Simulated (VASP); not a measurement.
Input of a VASP 6.6.1 run:

Contents of INCAR:

```
ALGO = Normal
EDIFF = 1E-7
EDIFFG = -0.05
ENCUT = 500
GGA = PS
GGA_COMPAT = F
IBRION = 2
ISIF = 3
ISMEAR = 0
LASPH = T
LCHARG = F
LREAL = F
LWAVE = F
NELM = 120
NELMIN = 4
NSW = 80
PREC = Accurate
PSTRESS = 396.0
SIGMA = 0.1
```

Contents of KPOINTS:

```
k-points
0
Gamma
  6 6 6
```

The input POSCAR:

```
KCl
1.0
    3.1491566706      0.0000000000      0.0000000000
    0.0000000000      3.1491566706      0.0000000000
    0.0000000000      0.0000000000      3.1491566706
K Cl
1 1
Direct
    0.0000000000      0.0000000000      0.0000000000
    0.5000000000      0.5000000000      0.5000000000
```

Potentials or basis: VASP PAW PBE potentials, release 64 (K_sv, Cl).

Command:

```bash
$ cat potpaw_PBE.64/K_sv/POTCAR potpaw_PBE.64/Cl/POTCAR > POTCAR
$ mpirun -np 1 vasp_std > vasp.out
```

Question: What does it give for the space group after relaxing (to 0.1 Å)?

Answer: Pm-3m (No. 221).

Question: Predict the relaxed cell.

Answer: a = 3.155 Å, b = 3.155 Å, c = 3.155 Å, α = 90.00°, β = 90.00°, γ = 90.00°.

Step by step:
| step | energy change (eV) | largest force (eV/Å) | pressure (GPa) | volume (Å³) |
| --- | --- | --- | --- | --- |
| 1 | 0.0000 | 0.0000 | 40.49 | 31.23 |
| 2 | -0.0972 | 0.0000 | 38.33 | 31.63 |
| 3 | -0.0402 | 0.0000 | 39.60 | 31.39 |

Caveat: the cell is relaxed towards a set pressure, so the run minimises the enthalpy, not the energy; the PAW data sets were made with another functional, which shifts forces and pressure a little. Zero-point motion and thermal expansion aren't in these numbers.

Cost: the PBEsol cell relaxation behind this (2 atoms in its input) needed 16 s of wall time on one MPI rank of AMD EPYC 7R13 (Zen 3). The host was shared, so the time is rough.
